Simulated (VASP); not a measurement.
A run of VASP 6.6.1 is set up as follows.

The input INCAR:

```
SYSTEM = CoPtO2
PREC = Accurate
ENCUT = 520
EDIFF = 1E-6
ISMEAR = 0
SIGMA = 0.1
LREAL = .FALSE.
LASPH = .TRUE.
NELM = 100
ALGO = Normal
ISIF = 2
LWAVE = .FALSE.
LCHARG = .FALSE.
GGA = PS
ISYM = 0
NBANDS = 24
```

KPOINTS

```
Automatic mesh
0
G
  12 12 6
  0 0 0
```

The input POSCAR:

```
CoPtO2
1.0
    2.8101831225      0.0000000000      0.0000000000
   -1.4050915612      2.4336899733      0.0000000000
    1.4050915612      0.8112299911      5.8988731690
Co Pt O
1 1 2
Direct
    0.0000000000      0.5000000000      0.5000000000
    0.0000000000      0.0000000000      0.0000000000
    0.2244734586      0.1122367293      0.6632898121
    0.7755265414      0.8877632707      0.3367101879
```

Potentials or basis: VASP PAW PBE potentials, release 64 (Co, Pt, O).

Command:

```bash
$ cat potpaw_PBE.64/Co/POTCAR potpaw_PBE.64/Pt/POTCAR potpaw_PBE.64/O/POTCAR > POTCAR
$ mpirun -np 1 vasp_std > vasp.out
```

What does it give for the pressure?

0.4 GPa.

What does it give for the band gap on the k mesh?

Zero (an odd number of electrons rules out a gap without spin polarisation).

Stress tensor (GPa, compression positive):
```
-0.35  0.00  0.00
 0.00 -0.35  0.00
 0.00  0.00  1.96
```

Caveat: the PAW data sets were made with another functional, which shifts forces and pressure a little; spin-orbit coupling is left out, which moves the levels of the heavy elements; an odd number of electrons without spin polarisation forces a metal; a magnetic or distorted state may lie lower; the run has no spin polarisation; semilocal functionals often make such compounds metallic where correlation or magnetic order opens a gap, which also shifts bond lengths. With open d or f shells a metallic result of PBEsol can be an artefact of self-interaction; +U or a hybrid may open a gap.

Run time: the PBEsol single point behind this (4 atoms in its input) took 13 min on one MPI rank of Intel Xeon 8259CL. The host was shared, so the time is rough.
